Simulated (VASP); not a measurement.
## Bi: single point with r2SCAN0

The system is Bi.

```
CELL_PARAMETERS angstrom
3.48860 -3.13258 0.00000
3.48860 3.13258 0.00000
-1.26023 0.00000 3.11355
ATOMIC_POSITIONS crystal
Bi 0.75306 0.75306 0.85738
Bi 0.24694 0.24694 0.14262
```

```yaml
Program: VASP 6.6.1
Task: single point
Functional: r2SCAN0
Potentials_or_basis: VASP PAW PBE potentials, release 64 (Bi_d)
Cutoff: 520 eV
k_mesh: 4 × 4 × 5
Occupations: fermi-dirac, width 0.05 eV
Spin: no spin polarisation
Dipole_correction: no
Grid_for_exact_exchange_PRECFOCK: Normal
Further_INCAR_settings: ALGO = Normal; EDIFF = 1e-06; NBANDS = 22
Share_of_exact_exchange: 0.25
```

* Pressure: -2.2 GPa
* Largest force: 0.371 eV/Å
* Band gap on the k mesh: zero (bands 15 and 16 overlap by 6.09 eV)

Forces on the atoms (eV/Å):
```
Bi   0.293  0.000  0.228
Bi  -0.293  0.000 -0.228
```

Stress tensor (GPa, compression positive):
```
-2.58  0.00 -0.22
 0.00 -3.58  0.00
-0.22  0.00 -0.46
```

Levels at points of the mesh, in eV from the Fermi level:
| k point | band 11 | band 12 | band 13 | band 14 | band 15 | band 16 | band 17 | band 18 | band 19 | band 20 |
| --- | --- | --- | --- | --- | --- | --- | --- | --- | --- | --- |
| (0.00, 0.00, 0.00) | -15.38 | -10.62 | -4.09 | -3.78 | 3.63 | 3.92 | 4.70 | 5.10 | 5.28 | 8.21 |
| (0.50, 0.00, 0.00) | -13.68 | -13.44 | -1.71 | -1.29 | -1.12 | -1.10 | 4.33 | 5.65 | 8.89 | 9.81 |
| (0.50, 0.50, 0.00) | -13.17 | -12.86 | -6.23 | -6.22 | 3.96 | 4.81 | 6.33 | 6.74 | 10.37 | 11.33 |

It took 38 min on 2 MPI ranks on Intel(R) Xeon(R) Platinum 8488C (Sapphire Rapids), on a shared host, peak memory 0.24 GiB a rank.

Caveat: the k points lie up to 0.40 Å⁻¹ apart, too coarse for converged energies and pressures of a metal; the PAW data sets were made with another functional, which shifts forces and pressure a little; spin-orbit coupling is left out, which moves the levels of the heavy elements.
